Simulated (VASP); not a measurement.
# MgO (Fm-3m) in VASP: a series of runs

The runs below take MgO through elastic constants, with LDA.

Everything below comes from runs of VASP 6.6.1. Logs are shortened: lines on timing, memory, paths and dates and some standing lists are left out, and cuts for length are marked.

## Step 1: The cell of the first run

It takes space group Fm-3m (No. 225, cubic). The conventional cell has a = 4.159 Å, b = 4.159 Å, c = 4.159 Å, α = 90.00°, β = 90.00°, γ = 90.00°. Within 2.8 Å of Mg (site symmetry m-3m) lie 6 O at 2.08 Å. Within 2.8 Å of O (site symmetry m-3m) lie 6 Mg at 2.08 Å.

## Step 2: Elastic constants, LDA

INCAR

```
  PREC = Accurate
  ENCUT = 600
  EDIFF = 1E-8
  ISMEAR = 0
  SIGMA = 0.01
  LREAL = F
  LASPH = T
  NELM = 100
  ALGO = Normal
  ISIF = 3
  LWAVE = F
  LCHARG = T
  GGA = CA
  NBANDS = 11
  IBRION = 6
  NFREE = 2
  POTIM = 0.015
  NSW = 1
```

KPOINTS

```
Automatic mesh
0
Gamma
  10 10 10
```

POSCAR

```
MgO
1.0
    0.0000000000      2.0795940661      2.0795940661
    2.0795940661      0.0000000000      2.0795940661
    2.0795940661      2.0795940661      0.0000000000
Mg O
1 1
Direct
    0.0000000000      0.0000000000      0.0000000000
    0.5000000000      0.5000000000      0.5000000000
```

Potentials or basis: VASP PAW LDA potentials, release 64 (Mg, O).

Command:

```sh
> cat potpaw_LDA.64/Mg/POTCAR potpaw_LDA.64/O/POTCAR > POTCAR
> mpirun -np 1 vasp_std > vasp.out
```

OUTCAR:

```text
PREC = Accurate
   ENCUT = 600
   EDIFF = 1E-8
   ISMEAR = 0
   LREAL = F
   LASPH = T
   NELM = 100
   ISIF = 3
   GGA = CA
   IBRION = 6
   NFREE = 2
   POTIM = 0.015
   NSW = 1

 ion  position               nearest neighbor table
   1  0.000  0.000  0.000-   2 2.08   2 2.08   2 2.08   2 2.08   2 2.08   2 2.08
   2  0.500  0.500  0.500-   1 2.08   1 2.08   1 2.08   1 2.08   1 2.08   1 2.08

  LATTYP: Found a face centered cubic cell.
 ALAT       =     4.1591881322

  Lattice vectors:

 A1 = (   0.0000000000,   2.0795940661,   2.0795940661)
 A2 = (   2.0795940661,   0.0000000000,   2.0795940661)
 A3 = (   2.0795940661,   2.0795940661,   0.0000000000)

Analysis of symmetry for initial positions (statically):
=====================================================================
 Subroutine PRICEL returns:
 Original cell was already a primitive cell.

 Routine SETGRP: Setting up the symmetry group for a
 face centered cubic supercell.

 Subroutine GETGRP returns: Found 48 space group operations
 (whereof 48 operations were pure point group operations)
 out of a pool of 48 trial point group operations.

The static configuration has the point symmetry O_h .

Analysis of symmetry for dynamics (positions and initial velocities):
=====================================================================
 Subroutine PRICEL returns:
 Original cell was already a primitive cell.

 Routine SETGRP: Setting up the symmetry group for a
 face centered cubic supercell.

 Subroutine GETGRP returns: Found 48 space group operations
 (whereof 48 operations were pure point group operations)
 out of a pool of 48 trial point group operations.

The dynamic configuration has the point symmetry O_h .

 Subroutine INISYM returns: Found 48 space group operations
 (whereof 48 operations are pure point group operations),
 and found     1 'primitive' translations

----------------------------------------------------------------------------------------

                                     Primitive cell

  volume of cell :      17.9873

  direct lattice vectors                    reciprocal lattice vectors
     0.000000000  2.079594066  2.079594066    -0.240431538  0.240431538  0.240431538
     2.079594066  0.000000000  2.079594066     0.240431538 -0.240431538  0.240431538
     2.079594066  2.079594066  0.000000000     0.240431538  0.240431538 -0.240431538

  length of vectors
     2.940990133  2.940990133  2.940990133     0.416439640  0.416439640  0.416439640

  position of ions in fractional coordinates (direct lattice)
[... 8 lines left out ...]
----------------------------------------------------------------------------------------

 KPOINTS: Automatic mesh

Automatic generation of k-mesh.
 Grid dimensions read from file:
 generate k-points for:   10   10   10

 Generating k-lattice:

  Cartesian coordinates                     Fractional coordinates (reciprocal lattice)
    -0.024043154  0.024043154  0.024043154     0.100000000  0.000000000  0.000000000
     0.024043154 -0.024043154  0.024043154     0.000000000  0.100000000  0.000000000
     0.024043154  0.024043154 -0.024043154     0.000000000  0.000000000  0.100000000

  Length of vectors
     0.041643964  0.041643964  0.041643964

  Shift w.r.t. Gamma in fractional coordinates (k-lattice)
     0.000000000  0.000000000  0.000000000

 Subroutine IBZKPT returns following result:
 ===========================================

 Found     47 irreducible k-points:
[... 98 lines left out ...]

  FORCE on cell =-STRESS in cart. coord.  units (eV):
  Direction    XX          YY          ZZ          XY          YZ          ZX
  --------------------------------------------------------------------------------------
  -------------------------------------------------------------------------------------
  Total       -0.2194188     -0.2194188     -0.2194188      0.0000000      0.0000000      0.0000000
  in kB      -19.5442373    -19.5442373    -19.5442373      0.0000000      0.0000000      0.0000000
  external PRESSURE =     -19.5442373 kB  Pullay stress =       0.0000000 kB
[... 89 lines left out ...]
  FREE ENERGIE OF THE ION-ELECTRON SYSTEM (eV)
  ---------------------------------------------------
  free  energy   TOTEN  =       -13.4471688901 eV

  energy  without entropy=      -13.4471688901  energy(sigma->0) =      -13.44716889

[... ionic steps 4 to 14 ...]

--------------------------------------- Ionic step       15  -------------------------------------------

 number of electron       8.0000000 magnetization

------------------------ aborting loop because EDIFF is reached ----------------------------------------
[... 67 lines left out ...]
--------------------------------------- Ionic step       17  -------------------------------------------

 number of electron       8.0000000 magnetization

 Free energy of the ion-electron system (eV)
  ---------------------------------------------------
  ext. energy  EPLUGINS =         0.00000000
  ---------------------------------------------------
  free energy    TOTEN  =       -13.44756186 eV

  energy without entropy =      -13.44756186  energy(sigma->0) =      -13.44756186

 E-fermi :   3.2508     XC(G=0): -11.7757

 val. band max:        3.1715367198   @ k =   0.0000   0.0000   0.0000
 cond. band min:       8.2078678615   @ k =   0.0000   0.0000   0.0000
 fundamental gap:      5.0363311417
 Fermi energy:         3.2508109224

 k-point     1 :       0.0000    0.0000    0.0000
  band No.  band energies     occupation
      1     -14.0326      2.00000
      2       3.1712      2.00000
      3       3.1715      2.00000
      4       3.1715      2.00000
      5       8.2079      0.00000
      6      18.9056      0.00000
      7      18.9062      0.00000
      8      18.9062      0.00000
      9      23.0295      0.00000
     10      24.7210      0.00000
     11      24.7217      0.00000
[... 309 lines left out ...]
 k-point    24 :       0.4000    0.3000    0.0000
  band No.  band energies     occupation
      1     -12.6420      2.00000
      2      -0.5831      2.00000
      3       1.7857      2.00000
      4       2.0203      2.00000
      5      12.8786      0.00000
      6      13.3083      0.00000
      7      16.8985      0.00000
      8      21.5302      0.00000
      9      21.7475      0.00000
     10      28.2122      0.00000
     11      30.6294      0.00000

 [... further k-points ...]
[... 5 lines left out ...]
  --------------------------------------------------------------------------------------
  -------------------------------------------------------------------------------------
  Total       -0.2098663     -0.2201468     -0.2201468      0.0000000     -0.0000000     -0.0000000
  in kB      -18.6933675    -19.6090844    -19.6090844      0.0000000     -0.0000000     -0.0000000
  external PRESSURE =     -19.3038454 kB  Pullay stress =       0.0000000 kB
[... 17 lines left out ...]
  FREE ENERGIE OF THE ION-ELECTRON SYSTEM (eV)
  ---------------------------------------------------
  free  energy   TOTEN  =       -13.4475618553 eV

  energy  without entropy=      -13.4475618553  energy(sigma->0) =      -13.44756186

 INTERNAL STRAIN TENSORS FROM STRAINED CELLS
 ============================================

 INTERNAL STRAIN TENSOR FOR ION    1 for displacements in x,y,z  (eV/Angst):
          X           Y           Z          XY          YZ          ZX
  --------------------------------------------------------------------------------
  x    -0.00000     0.00000     0.00000    -0.00000     0.00000    -0.00000
  y     0.00000    -0.00000    -0.00000     0.00000    -0.00000     0.00000
  z     0.00000     0.00000     0.00000     0.00000    -0.00000     0.00000

 INTERNAL STRAIN TENSORS FROM DISPLACED ATOMS
 ============================================

 INTERNAL STRAIN TENSOR FOR ION    1 for displacements in x,y,z  (eV/Angst):
          X           Y           Z          XY          YZ          ZX
  --------------------------------------------------------------------------------
  x     0.00000     0.00000     0.00000     0.00000     0.00000     0.00000
  y     0.00000     0.00000     0.00000     0.00000     0.00000     0.00000
  z     0.00000     0.00000     0.00000     0.00000     0.00000     0.00000

 INTERNAL STRAIN TENSOR FOR ION    2 for displacements in x,y,z  (eV/Angst):
          X           Y           Z          XY          YZ          ZX
  --------------------------------------------------------------------------------
  x     0.00000     0.00000     0.00000     0.00000     0.00000     0.00000
  y     0.00000     0.00000     0.00000     0.00000     0.00000     0.00000
  z     0.00000     0.00000     0.00000     0.00000     0.00000     0.00000

 Eigenvectors and eigenvalues of the dynamical matrix
 ----------------------------------------------------

   1 f  =   12.434568 THz    78.128695 2PiTHz  414.772544 cm-1    51.425218 meV
             X         Y         Z           dx          dy          dz
      0.000000  0.000000  0.000000    -0.000000    0.630033   -0.000000
      2.079594  2.079594  2.079594     0.000000   -0.776568   -0.000000
[... 21 lines left out ...]
   6 f/i=    0.000401 THz     0.002520 2PiTHz    0.013379 cm-1     0.001659 meV
             X         Y         Z           dx          dy          dz
      0.000000  0.000000  0.000000     0.203395   -0.616618    0.425994
      2.079594  2.079594  2.079594     0.165015   -0.500265    0.345610

--------------------------------------------------------------------------------------------------------

 ELASTIC MODULI CONTR FROM IONIC RELAXATION (kBar)
 Direction    XX          YY          ZZ          XY          YZ          ZX
 --------------------------------------------------------------------------------
 XX           0.0000      0.0000      0.0000      0.0000      0.0000      0.0000
 YY           0.0000      0.0000      0.0000      0.0000      0.0000      0.0000
 ZZ           0.0000      0.0000      0.0000      0.0000      0.0000      0.0000
 XY           0.0000      0.0000      0.0000      0.0000      0.0000      0.0000
 YZ           0.0000      0.0000      0.0000      0.0000      0.0000      0.0000
 ZX           0.0000      0.0000      0.0000      0.0000      0.0000      0.0000
 --------------------------------------------------------------------------------

 TOTAL ELASTIC MODULI (kBar)
 Direction    XX          YY          ZZ          XY          YZ          ZX
 --------------------------------------------------------------------------------
 XX        3277.0951    954.5522    954.5522      0.0000      0.0000     -0.0000
 YY         954.5522   3277.0951    954.5522     -0.0000     -0.0000      0.0000
 ZZ         954.5522    954.5522   3277.0951     -0.0000     -0.0000     -0.0000
 XY           0.0000     -0.0000     -0.0000   1546.8721      0.0000      0.0000
 YZ           0.0000     -0.0000     -0.0000      0.0000   1546.8721      0.0000
 ZX          -0.0000      0.0000     -0.0000      0.0000      0.0000   1546.8721
 --------------------------------------------------------------------------------
```

Wall time 1.9 min (1 thread of Intel Xeon 6975P-C (Granite Rapids), shared host); peak memory 0.25 GiB.

What came out:

| Property | Result |
| --- | --- |
| Elastic constants C11, C12, C44 | 326, 94, 155 GPa |
| Voigt bulk modulus | 171 GPa |
| Highest phonon frequency at Γ, LO-TO splitting left out | 415 cm⁻¹ |

Phonon frequencies in cm⁻¹ (negative: imaginary):
```
              q point        frequencies
(0.000, 0.000, 0.000)  0 0 0 415 415 415
```

Elastic tensor in Voigt notation (GPa, in the Cartesian axes of the cell as first typed):
```
326  94  94   0   0   0
 94 326  94   0   0   0
 94  94 326   0   0   0
  0   0   0 155   0   0
  0   0   0   0 155   0
  0   0   0   0   0 155
```

Clamped-ion elastic tensor (GPa):
```
326  94  94   0   0   0
 94 326  94   0   0   0
 94  94 326   0   0   0
  0   0   0 155   0   0
  0   0   0   0 155   0
  0   0   0   0   0 155
```

Note on the elastic constants: the cell is under a tension of 2.0 GPa (a pressure of −2.0 GPa), the mean of the first three numbers on OUTCAR's first "in kB" line. With IBRION = 6, VASP's tables follow a convention in which the nine constants of the upper-left block (C11, C12, …, C33) lack the cell's pressure, while stability, moduli and sound speeds follow from the slopes of stress against strain, which include it. So 2.0 GPa was taken from those nine, and the others, such as C44, are unchanged. That makes C11 326 GPa in place of 328, and the Voigt bulk modulus 171 GPa in place of 173. The table in the OUTCAR excerpt is as VASP printed it.

Caveat: the cell is under stress, which shifts elastic constants.

## Step 3: Elastic constants, LDA

INCAR

```
  PREC = Accurate
  ENCUT = 600
  EDIFF = 1E-8
  ISMEAR = 0
  SIGMA = 0.01
  LREAL = False
  LASPH = True
  NELM = 60
  ALGO = Normal
  ISIF = 3
  LWAVE = False
  LCHARG = False
  NBANDS = 11
  IBRION = 6
  NFREE = 2
  POTIM = 0.015
  NSW = 1
```

KPOINTS

```
regular mesh
0
Gamma
  10 10 10
```

POSCAR is that of step 2.

Potentials or basis: VASP PAW LDA potentials, release 64 (Mg, O).

Command:

```sh
> cat potpaw_LDA.64/Mg/POTCAR potpaw_LDA.64/O/POTCAR > POTCAR
> mpirun -np 1 vasp_std > vasp.out
```

It took 1.8 min on 1 thread of Intel Xeon 6975P-C (Granite Rapids), shared host; peak memory 0.25 GiB.

The run converged. Its results:

```
Elastic constants C11, C12, C44                         : 326, 94, 155 GPa
Voigt bulk modulus                                      : 171 GPa
Highest phonon frequency at Γ, LO-TO splitting left out : 415 cm⁻¹
```

Phonon frequencies in cm⁻¹ (negative: imaginary):
```
              q point        frequencies
(0.000, 0.000, 0.000)  0 0 0 415 415 415
```

Elastic tensor in Voigt notation (GPa, in the Cartesian axes of the cell as first typed):
```
326  94  94   0   0   0
 94 326  94   0   0   0
 94  94 326   0   0   0
  0   0   0 155   0   0
  0   0   0   0 155   0
  0   0   0   0   0 155
```

Clamped-ion elastic tensor (GPa):
```
326  94  94   0   0   0
 94 326  94   0   0   0
 94  94 326   0   0   0
  0   0   0 155   0   0
  0   0   0   0 155   0
  0   0   0   0   0 155
```

Note on the elastic constants: here the cell is under a tension of 2.0 GPa (a pressure of −2.0 GPa), so 2.0 GPa was taken from the nine constants of the upper-left block (C11, C12, …, C33). That makes C11 326 GPa in place of 328, and the Voigt bulk modulus 171 GPa in place of 173.

Caveat: the cell is under stress, which shifts elastic constants.
